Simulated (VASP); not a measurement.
Input of a VASP 6.6.1 run:

File INCAR:

```
SYSTEM = CO
PREC = Accurate
ENCUT = 1000
EDIFF = 1E-6
ISMEAR = 0
SIGMA = 0.005
LREAL = .FALSE.
LASPH = .TRUE.
NELM = 120
ALGO = Normal
ISIF = 2
LWAVE = .FALSE.
LCHARG = .FALSE.
GGA = PE
NBANDS = 12
ISYM = 0
GGA_COMPAT = .FALSE.
NELMDL = -8
```

The input KPOINTS:

```
regular mesh
0
G
  1 1 1
  0 0 0
```

The input POSCAR:

```
CO
1.0
   15.0000000000      0.0000000000      0.0000000000
    0.0000000000     15.5000000000      0.0000000000
    0.0000000000      0.0000000000     16.0000000000
C O
1 1
Direct
    0.5018288965      0.4990307545      0.4645799042
    0.4981711035      0.5009692455      0.5354200958
```

Potentials or basis: VASP PAW PBE potentials, release 64 (C_h, O_h).

Command:

```console
$ cat potpaw_PBE.64/C_h/POTCAR potpaw_PBE.64/O_h/POTCAR > POTCAR
$ mpirun -np 1 vasp_gam > vasp.out
```

What does it give for the gap between the frontier levels?

6.98 eV.

What does it give for the largest force?

0.042 eV/Å.

Forces in eV/Å, atoms in the order of the input:
```
C    0.002 -0.001 -0.042
O   -0.002  0.001  0.042
```

The PBE single point behind this (2 atoms in its input) took 8.8 min on one MPI rank of Intel Xeon Platinum 8488C (Sapphire Rapids). The host was shared with other jobs, which can slow a run.
